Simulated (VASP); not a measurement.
Runs of VASP 6.6.1 on TiAl3. The structure is that of space group Pm-3m (No. 221), or close to it. The cells are those of the table. 

```tsv
cell	k mesh	cutoff (eV)	gap on the mesh (eV)	pressure (GPa)
a = 3.980, b = 3.980, c = 4.059 Å, 4 atoms	14 × 14 × 14	520	none	(a)
a = 3.980, b = 3.980, c = 3.900 Å, 4 atoms	14 × 14 × 14	520	none	(b)
a = 3.980, b = 3.980, c = 4.139 Å, 4 atoms	14 × 14 × 14	520	none	-3.8
a = 3.980 Å, 4 atoms	14 × 14 × 14	520	none	0.0
a = 3.940 Å, 4 atoms	15 × 15 × 15	500	none	3.3
```

Alike in all rows: task single point; level PBE; potentials or basis VASP PAW PBE potentials, release 64 (Ti_sv, Al); no spin polarisation; smearing gaussian 0.1 eV.

Question: Estimate the missing entries.

Answer: (a) -2.0; (b) 2.3.

Caveats: the cell stands under tension (at least some runs); the cell stands under pressure (at least some runs).

A gap of «none» marks levels without a gap at the run's occupations.

Timing: 5 timed runs behind this (PBE single point; inputs of 4 atoms) took 70 s to 11 min of wall time each (median 6.5 min), on one MPI rank of AMD EPYC 7R13 (Zen 3) or virtual AMD Turin. Launch command: `mpirun -np 1 vasp_std > vasp.out`. The hosts were shared with other jobs.
